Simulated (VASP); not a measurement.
Set up this calculation in VASP 6.6.1, as the native input.

```yaml
Task: single point
Functional: PBE
Potentials_or_basis: VASP PAW PBE potentials, release 64 (Ga_d, Te, O)
Cutoff: 600 eV
k_mesh: 3 × 3 × 2
Occupations: gaussian, width 0.15 eV
Spin: no spin polarisation
Dipole_correction: no
Further_INCAR_settings: ALGO = Normal; EDIFF = 1e-06; NBANDS = 30
```

The structure of Ga2Te2O lies in POSCAR:

```
Ga2Te2O
1.0
    4.7999965959      0.0000000029      0.0000000000
   -2.3999983005      4.1569189887      0.0000000000
    0.0000000000      0.0000000000      7.3458521950
Ga Te O
2 2 1
Direct
    0.3333333333      0.6666666667      0.0455903862
    0.6666666667      0.3333333333      0.0455903862
    0.0000000000      0.0000000000      0.8198940876
    0.0000000000      0.0000000000      0.2712616997
    0.0000000000      0.0000000000      0.5455622304
```

The cell was generated, and may not be a known phase.

One way to write it, as run:

INCAR

```
SYSTEM = Ga2Te2O
PREC = Accurate ; ENCUT = 600
EDIFF = 1E-6 ; ISMEAR = 0
SIGMA = 0.15 ; LREAL = .False.
LASPH = .True. ; NELM = 120
ALGO = Normal ; ISIF = 2
LWAVE = .False. ; LCHARG = .False.
GGA = PE ; NBANDS = 30
GGA_COMPAT = .False.
```

KPOINTS

```
regular mesh
0
Gamma
  3 3 2
  0 0 0
```

Potentials or basis: VASP PAW PBE potentials, release 64 (Ga_d, Te, O).

Command:

```sh
$ cat potpaw_PBE.64/Ga_d/POTCAR potpaw_PBE.64/Te/POTCAR potpaw_PBE.64/O/POTCAR > POTCAR
$ mpirun -np 1 vasp_std > vasp.out
```

It gave:

```
Pressure               : 0.1 GPa
Largest force          : 0.048 eV/Å
Band gap on the k mesh : zero (bands 22 and 23 overlap by 1.46 eV)
```

Caveat: the k points lie up to 0.50 Å⁻¹ apart, too coarse for converged energies and pressures of a metal; spin-orbit coupling is left out, which moves the levels of the heavy elements.

It took 43 s on 1 thread of Intel Xeon 8481C, with other jobs on the host, peak memory 0.3 GiB.
